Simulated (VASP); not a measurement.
Runs of VASP 6.6.1 on Sb. The structure is that of space group P6_3/mmc (No. 194), or close to it. The cells are those of the table. This isn't the form of Sb at room conditions, which is rhombohedral.

```csv
cell,gap on the mesh (eV),pressure (GPa)
"a = 3.285, b = 3.285, c = 5.159 Å, angles 90.0, 90.0, 120.0°, 2 atoms",none,10.3
"a = 3.330, b = 3.330, c = 5.230 Å, angles 90.0, 90.0, 120.0°, 2 atoms",none,(a)
"a = 3.395, b = 3.395, c = 5.333 Å, angles 90.0, 90.0, 120.0°, 2 atoms",none,(b)
"a = 3.352, b = 3.352, c = 5.265 Å, angles 90.0, 90.0, 120.0°, 2 atoms",none,4.8
"a = 3.308, b = 3.308, c = 5.195 Å, angles 90.0, 90.0, 120.0°, 2 atoms",none,8.3
"a = 3.374, b = 3.374, c = 5.299 Å, angles 90.0, 90.0, 120.0°, 2 atoms",none,3.3
"a = 3.262, b = 3.262, c = 5.123 Å, angles 90.0, 90.0, 120.0°, 2 atoms",none,12.6
```

Alike in all rows: task single point; level PBE; potentials or basis VASP PAW PBE potentials, release 64 (Sb); no spin polarisation; k mesh 10 × 10 × 6; cutoff (eV) 500; smearing gaussian 0.15 eV.

**Question.** Fill in the values left out.

**Answer.** (a) 6.5; (b) 1.9.

Caveats: spin-orbit coupling is left out, which moves the levels of the heavy elements; the cell stands under pressure (at least some runs).

A k mesh can miss the band edges, and the runs leave out spin-orbit coupling on Sb.

A gap of «none» marks levels without a gap at the run's occupations.

Time and hardware: 7 timed runs behind this (PBE single point; inputs of 2 atoms) needed 15 to 20 s of wall time each (median 16 s), on one MPI rank of AMD EPYC 7R13 (Zen 3). Launch command: `mpirun -np 1 vasp_std > vasp.out`. The hosts were shared, so the times are rough.
